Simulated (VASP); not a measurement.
# ZnBi (Fm-3m) in VASP: a series of runs

Runs on ZnBi. Level: LDA. Tasks: relaxation of cell and atoms, single point.

Program: VASP 6.6.1. These are calculated values, not measurements. Logs are shortened: lines on timing, memory, paths and dates and some standing lists are left out, and cuts for length are marked.

## (1) The cell of the first run

It takes space group Fm-3m (No. 225, cubic). Conventional cell: a = 6.030 Å, b = 6.030 Å, c = 6.030 Å, α = 90.00°, β = 90.00°, γ = 90.00°. Zn (site symmetry m-3m) has 6 Bi at 3.02 Å within 4.0 Å. Bi (site symmetry m-3m) has 6 Zn at 3.02 Å within 4.0 Å.

## (2) Relaxation of cell and atoms, LDA, target pressure 20 GPa, at which the enthalpy is minimised

INCAR

```
PREC = Accurate
ENCUT = 500
EDIFF = 1E-7
ISMEAR = -1
SIGMA = 0.05
LREAL = False
LASPH = True
NELM = 120
ALGO = Normal
ISIF = 3
LWAVE = False
LCHARG = False
IBRION = 2
NSW = 80
EDIFFG = -0.02
PSTRESS = 200.0
GGA_COMPAT = False
NELMIN = 4
```

KPOINTS

```
Automatic mesh
0
Gamma
  7 7 7
```

POSCAR

```
ZnBi
1.0
    0.0000000000      3.0150000000      3.0150000000
    3.0150000000      0.0000000000      3.0150000000
    3.0150000000      3.0150000000      0.0000000000
Zn Bi
1 1
Direct
    0.0000000000      0.0000000000      0.0000000000
    0.5000000000      0.5000000000      0.5000000000
```

Potentials or basis: VASP PAW LDA potentials, release 64 (Zn, Bi_d).

The run is started by

```
cat potpaw_LDA.64/Zn/POTCAR potpaw_LDA.64/Bi_d/POTCAR > POTCAR
mpirun -np 1 vasp_std > vasp.out
```

OUTCAR:

```text
PREC = Accurate
   ENCUT = 500
   EDIFF = 1E-7
   ISMEAR = -1
   LREAL = False
   LASPH = True
   NELM = 120
   ISIF = 3
   IBRION = 2
   NSW = 80
   EDIFFG = -0.02
   PSTRESS = 200.0
   NELMIN = 4

 ion  position               nearest neighbor table
   1  0.000  0.000  0.000-   2 3.02   2 3.02   2 3.02   2 3.02   2 3.02   2 3.02
   2  0.500  0.500  0.500-   1 3.02   1 3.02   1 3.02   1 3.02   1 3.02   1 3.02

  LATTYP: Found a face centered cubic cell.
 ALAT       =     6.0300000000

  Lattice vectors:

 A1 = (   0.0000000000,   3.0150000000,   3.0150000000)
 A2 = (   3.0150000000,   0.0000000000,   3.0150000000)
 A3 = (   3.0150000000,   3.0150000000,   0.0000000000)

Analysis of symmetry for initial positions (statically):
=====================================================================
 Subroutine PRICEL returns:
 Original cell was already a primitive cell.

 Routine SETGRP: Setting up the symmetry group for a
 face centered cubic supercell.

 Subroutine GETGRP returns: Found 48 space group operations
 (whereof 48 operations were pure point group operations)
 out of a pool of 48 trial point group operations.

The static configuration has the point symmetry O_h .

Analysis of symmetry for dynamics (positions and initial velocities):
=====================================================================
 Subroutine PRICEL returns:
 Original cell was already a primitive cell.

 Routine SETGRP: Setting up the symmetry group for a
 face centered cubic supercell.

 Subroutine GETGRP returns: Found 48 space group operations
 (whereof 48 operations were pure point group operations)
 out of a pool of 48 trial point group operations.

The dynamic configuration has the point symmetry O_h .

 Subroutine INISYM returns: Found 48 space group operations
 (whereof 48 operations are pure point group operations),
 and found     1 'primitive' translations

----------------------------------------------------------------------------------------

                                     Primitive cell

  volume of cell :      54.8141

  direct lattice vectors                    reciprocal lattice vectors
     0.000000000  3.015000000  3.015000000    -0.165837479  0.165837479  0.165837479
     3.015000000  0.000000000  3.015000000     0.165837479 -0.165837479  0.165837479
     3.015000000  3.015000000  0.000000000     0.165837479  0.165837479 -0.165837479

  length of vectors
     4.263853891  4.263853891  4.263853891     0.287238940  0.287238940  0.287238940

  position of ions in fractional coordinates (direct lattice)
     0.000000000  0.000000000  0.000000000
     0.500000000  0.500000000  0.500000000

  ion indices of the primitive-cell ions
   primitive index   ion index
                 1           1
                 2           2

----------------------------------------------------------------------------------------

 KPOINTS: Automatic mesh

Automatic generation of k-mesh.
 Grid dimensions read from file:
 generate k-points for:    7    7    7

 Generating k-lattice:

  Cartesian coordinates                     Fractional coordinates (reciprocal lattice)
    -0.023691068  0.023691068  0.023691068     0.142857143  0.000000000  0.000000000
     0.023691068 -0.023691068  0.023691068     0.000000000  0.142857143  0.000000000
     0.023691068  0.023691068 -0.023691068     0.000000000  0.000000000  0.142857143

  Length of vectors
     0.041034134  0.041034134  0.041034134

  Shift w.r.t. Gamma in fractional coordinates (k-lattice)
     0.000000000  0.000000000  0.000000000

 Subroutine IBZKPT returns following result:
 ===========================================

 Found     20 irreducible k-points:

 Following reciprocal coordinates:
            Coordinates               Weight
  0.000000  0.000000  0.000000      1.000000
  0.142857  0.000000  0.000000      8.000000
  0.285714  0.000000  0.000000      8.000000
  0.428571  0.000000  0.000000      8.000000
  0.142857  0.142857  0.000000      6.000000
  0.285714  0.142857  0.000000     24.000000
[... 12 lines left out ...]
 -0.428571  0.428571  0.142857     24.000000
 -0.285714  0.428571  0.142857     24.000000
   k-points           NKPTS =     20   k-points in BZ     NKDIM =     20   number of bands    NBANDS=     17
   number of dos      NEDOS =    301   number of ions     NIONS =      2
   total plane-waves  NPLWV =  32768
   dimension x,y,z NGX =    32 NGY =   32 NGZ =   32
   dimension x,y,z NGXF=    64 NGYF=   64 NGZF=   64
   ions per type =               1   1
   NGX,Y,Z   is equivalent  to a cutoff of  12.48, 12.48, 12.48 a.u.
   NGXF,Y,Z  is equivalent  to a cutoff of  24.95, 24.95, 24.95 a.u.
 SYSTEM =  unknown system
   PREC   = accura    normal or accurate (medium, high low for compatibility)
   ISTART =      0    job   : 0-new  1-cont  2-samecut
   ICHARG =      2    charge: 1-file 2-atom 10-const
   ISPIN  =      1    spin polarized calculation?
   LNONCOLLINEAR =      F non collinear calculations
   LSORBIT =      F    spin-orbit coupling
   LASPH  =      T    aspherical Exc in radial PAW
   ENCUT  =  500.0 eV  36.75 Ry    6.06 a.u.   7.77  7.77  7.77*2*pi/ulx,y,z
   NELM   =    120;   NELMIN=  4; NELMDL= -5     # of ELM steps
   EDIFF  = 0.1E-06   stopping-criterion for ELM
   LREAL  =      F    real-space projection
   EDIFFG = -.2E-01   stopping-criterion for IOM
   NSW    =     80    number of steps for IOM
   IBRION =      2    ionic relax: 0-MD 1-quasi-New 2-CG
   NFREE  =      1    steps in history (QN), initial steepest desc. (CG)
   ISIF   =      3    stress and relaxation
   ISYM   =      2    0-nonsym 1-usesym 2-fastsym
   POTIM  = 0.5000    time-step for ionic-motion
   TEBEG  =    0.0;   TEEND  =   0.0 temperature during run
   PSTRESS=  200.0 pullay stress
   NELECT =      27.0000    total number of electrons
   NUPDOWN=      -1.0000    fix difference up-down
   EMIN   =  10.00;   EMAX   =-10.00  energy-range for DOS
   EFERMI =   0.00;   METHOD = LEGACY
   ISMEAR =    -1;   SIGMA  =   0.05  broadening in eV -4-tet -1-fermi 0-gaus
   EFERMI_NEDOS =   21; number of points for ismear=-14 and -15
   IALGO  =     38    algorithm
   IMIX   =      4    mixing-type and parameters
     AMIX     =   0.40;   BMIX     =  1.00
     AMIX_MAG =   1.60;   BMIX_MAG =  1.00
  volume/ion in A,a.u.               =      27.41       184.95
  Fermi-wavevector in a.u.,A,eV,Ry     =   1.292901  2.443230 22.743421  1.671594
  Thomas-Fermi vector in A             =   2.424581
   LORBIT       =      0    0 simple, 1 ext, 2 COOP (PROOUT), +10 PAW based schemes
   GGA     = CA    functional components
   LHFCALC =     F    Hartree Fock is set to
   AEXX    =    0.0000 exact exchange contribution
   IVDW    =     0    specifies the selected vdW correction
   LEPSILON=     F    determine dielectric tensor
   LRPA    =     F    only Hartree local field effects (RPA)
 conjugate gradient relaxation of ions
 non-spin polarized calculation
  energy-cutoff  :      500.00
  volume of cell :       54.81
 maximum number of plane-waves:      1411
   NGX = 15   NGY = 15   NGZ = 15

--------------------------------------- Ionic step        1  -------------------------------------------

 number of electron      27.0000005 magnetization

 Free energy of the ion-electron system (eV)
  ---------------------------------------------------
  ext. energy  EPLUGINS =         0.00000000
  ---------------------------------------------------
  free energy    TOTEN  =        -5.85085829 eV

  energy without entropy =       -5.83777606  energy(sigma->0) =       -5.84431718

 E-fermi :   4.1901     XC(G=0): -10.1119

 val. band max:        4.1694961316   @ k =   0.2857   0.1429   0.0000
 cond. band min:       4.2687959792   @ k =   0.4286   0.1429   0.0000
 fundamental gap:      0.0992998476
 Fermi energy:         4.1900592978

 k-point     1 :       0.0000    0.0000    0.0000
  band No.  band energies     occupation
      1     -18.3598      2.00000
      2     -18.3598      2.00000
      3     -18.3450      2.00000
      4     -18.3450      2.00000
      5     -18.3450      2.00000
      6      -7.6795      2.00000
[... 9 lines left out ...]
     16      11.1105      0.00000
     17      11.1107      0.00000

 k-point     2 :       0.1429    0.0000    0.0000
  band No.  band energies     occupation
      1     -18.3597      2.00000
      2     -18.3597      2.00000
      3     -18.3442      2.00000
      4     -18.3424      2.00000
      5     -18.3424      2.00000
      6      -7.4959      2.00000
[... 9 lines left out ...]
     16      10.1589      0.00000
     17      10.1947      0.00000
[... 884 lines left out ...]
  FORCE on cell =-STRESS in cart. coord.  units (eV):
  Direction    XX          YY          ZZ          XY          YZ          ZX
  --------------------------------------------------------------------------------------
  -------------------------------------------------------------------------------------
  Total        4.3480944      4.3480944      4.3480944      0.0000000      0.0000000      0.0000000
  in kB      180.7766150    180.7766150    180.7766150      0.0000000      0.0000000      0.0000000
  external PRESSURE =     -19.2233850 kB  Pullay stress =     200.0000000 kB

 VOLUME and BASIS-vectors are now :
 -----------------------------------------------------------------------------
  energy-cutoff  :      500.00
  volume of cell :       38.54
      direct lattice vectors                 reciprocal lattice vectors
    -0.000000000  2.680890651  2.680890651    -0.186505182  0.186505182  0.186505182
     2.680890651 -0.000000000  2.680890651     0.186505182 -0.186505182  0.186505182
     2.680890651  2.680890651 -0.000000000     0.186505182  0.186505182 -0.186505182

 POSITION                                       TOTAL-FORCE (eV/Angst)
 -----------------------------------------------------------------------------------
     -0.00000      2.68089      2.68089         0.000000      0.000000      0.000000
      2.68089      2.68089      2.68089        -0.000000     -0.000000     -0.000000
 -----------------------------------------------------------------------------------
    total drift:                               -0.000000     -0.000000      0.000000

  FREE ENERGIE OF THE ION-ELECTRON SYSTEM (eV)
  ---------------------------------------------------
  free  energy   TOTEN  =        -5.7114723883 eV

  energy  without entropy=       -5.6999663227  energy(sigma->0) =       -5.70571936

  enthalpy is  TOTEN    =        -0.9010112629 eV   P V=        4.8104611254

--------------------------------------- Ionic step        5  -------------------------------------------

 number of electron      26.9999989 magnetization

 Free energy of the ion-electron system (eV)
  ---------------------------------------------------
  ext. energy  EPLUGINS =         0.00000000
  ---------------------------------------------------
  free energy    TOTEN  =        -5.64948008 eV

  energy without entropy =       -5.63829793  energy(sigma->0) =       -5.64388900

 E-fermi :   8.2099     XC(G=0): -11.9281

 val. band max:        8.0890435726   @ k =   0.2857   0.1429   0.0000
 cond. band min:       8.2506348026   @ k =  -0.4286   0.4286   0.0000
 fundamental gap:      0.1615912299
 Fermi energy:         8.2099104998

 k-point     1 :       0.0000    0.0000    0.0000
  band No.  band energies     occupation
      1     -14.6927      2.00000
      2     -14.6927      2.00000
      3     -14.6460      2.00000
      4     -14.6460      2.00000
      5     -14.6460      2.00000
      6      -6.1481      2.00000
[... 9 lines left out ...]
     16      15.7699      0.00000
     17      16.4896      0.00000

 k-point     2 :       0.1429    0.0000    0.0000
  band No.  band energies     occupation
      1     -14.6916      2.00000
      2     -14.6916      2.00000
      3     -14.6433      2.00000
      4     -14.6344      2.00000
      5     -14.6344      2.00000
      6      -5.8359      2.00000
[... 9 lines left out ...]
     16      15.3220      0.00000
     17      15.3752      0.00000
[... 363 lines left out ...]
  FORCE on cell =-STRESS in cart. coord.  units (eV):
  Direction    XX          YY          ZZ          XY          YZ          ZX
  --------------------------------------------------------------------------------------
  -------------------------------------------------------------------------------------
  Total        4.7555695      4.7555695      4.7555695     -0.0000000     -0.0000000      0.0000000
  in kB      200.4291661    200.4291661    200.4291661     -0.0000000     -0.0000000      0.0000000
  external PRESSURE =       0.4291661 kB  Pullay stress =     200.0000000 kB

 VOLUME and BASIS-vectors are now :
 -----------------------------------------------------------------------------
  energy-cutoff  :      500.00
  volume of cell :       38.01
      direct lattice vectors                 reciprocal lattice vectors
    -0.000000000  2.668746980  2.668746980    -0.187353842  0.187353842  0.187353842
     2.668746980 -0.000000000  2.668746980     0.187353842 -0.187353842  0.187353842
     2.668746980  2.668746980 -0.000000000     0.187353842  0.187353842 -0.187353842

 POSITION                                       TOTAL-FORCE (eV/Angst)
 -----------------------------------------------------------------------------------
      0.00000      0.00000      0.00000         0.000000     -0.000000     -0.000000
      2.66875      2.66875      2.66875        -0.000000      0.000000      0.000000
 -----------------------------------------------------------------------------------
    total drift:                                0.000000     -0.000000      0.000000

  FREE ENERGIE OF THE ION-ELECTRON SYSTEM (eV)
  ---------------------------------------------------
  free  energy   TOTEN  =        -5.6494800754 eV

  energy  without entropy=       -5.6382979283  energy(sigma->0) =       -5.64388900

  enthalpy is  TOTEN    =        -0.9040933452 eV   P V=        4.7453867302

 reached required accuracy - stopping structural energy minimisation
```

It took 74 s on 1 thread of Intel Xeon (Emerald Rapids), shared host; peak memory 0.18 GiB.

What came out:

* Free energy: -5.6495 eV
* Relaxed volume: 19.01 Å³/atom
* Relaxed cell: a = 3.774 Å, b = 3.774 Å, c = 3.774 Å, α = 60.00°, β = 60.00°, γ = 60.00°
* Space group after relaxing (to 0.1 Å): Fm-3m (No. 225)
* Energy change on relaxing (the run minimises the enthalpy): +100.7 meV/atom
* Ionic steps: 5
* Pressure after relaxing: 20.0 GPa
* Band gap on the k mesh: zero (an odd number of electrons rules out a gap without spin polarisation)

Step by step:
```tsv
step	energy change (eV)	largest force (eV/Å)	pressure (GPa)	volume (Å³)
1	0.0000	0.0000	-7.20	54.81
2	5.5094	0.0000	157.70	25.57
3	0.0611	0.0000	15.49	39.28
4	0.1394	0.0000	18.08	38.54
5	0.2014	0.0000	20.04	38.01
```

Final structure:
```xyz
2
Lattice="0.0000 2.6687 2.6687 2.6687 0.0000 2.6687 2.6687 2.6687 0.0000" Properties=species:S:1:pos:R:3 pbc="T T T"
Zn    0.0000    0.0000    0.0000
Bi    2.6687    2.6687    2.6687
```

Caveat: the cell is relaxed towards a set pressure, so the run minimises the enthalpy, not the energy; the volume moved by over 15 % at a fixed basis, so the end points are rough; spin-orbit coupling is left out, which moves the levels of the heavy elements.

[end of part 1 of 2]

The gap in the log of VASP goes by the Fermi energy; the results here count the filled bands.